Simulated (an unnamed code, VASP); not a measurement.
## Cu: VASP beside the unnamed code

```
CELL_PARAMETERS angstrom
4.55456 0.00000 0.00000
0.00000 4.55456 0.00000
0.00000 0.00000 4.55456
ATOMIC_POSITIONS crystal
Cu 0.00000 0.00000 0.00000
Cu 0.50000 0.50000 0.50000
Cu 0.25000 0.00000 0.50000
Cu 0.75000 0.00000 0.50000
Cu 0.50000 0.25000 0.00000
Cu 0.50000 0.75000 0.00000
Cu 0.00000 0.50000 0.25000
Cu 0.00000 0.50000 0.75000
```

Alike in both runs: task relaxation of cell and atoms; functional revPBE; k mesh 6 × 6 × 6; occupations fermi-dirac, width 0.1 eV; no spin polarisation.

|  | VASP | unnamed code |
| --- | --- | --- |
| version | VASP 6.6.1 | unnamed code |
| potentials or method | VASP PAW PBE potentials, release 64 (Cu) | plane waves (420 eV) with PAW, scalar-relativistic |
| plane-wave cutoff (eV) | 600 | 420 |
| valence electrons in the cell | 88 | 152 |

|  | VASP | unnamed code | unnamed code less VASP |
| --- | --- | --- | --- |
| relaxed volume (Å³/atom) | 12.67 | 12.61 | -0.066 |
| relaxed length of the cell vector where the two differ most in proportion (Å) | 4.663 | 4.655 | -0.0081 |

VASP's potentials were made for PBE, not for revPBE. VASP's potentials hold 88 valence electrons a cell and the unnamed code's 152, so a difference there can come from the potentials and not from the codes.

How long it took:

- unnamed code: 15 s of wall time on 4 threads of an Arm Neoverse V2, started by `dft run input.yaml --threads 4 --pin off --max-ram 8192MiB --backend cpu --events-out ev --progress --plain --runs-dir out`.

Each run was timed once on a shared host, so it is rough. The unnamed code's time covers its whole relaxation, of 7 steps. The unnamed code was a development build.
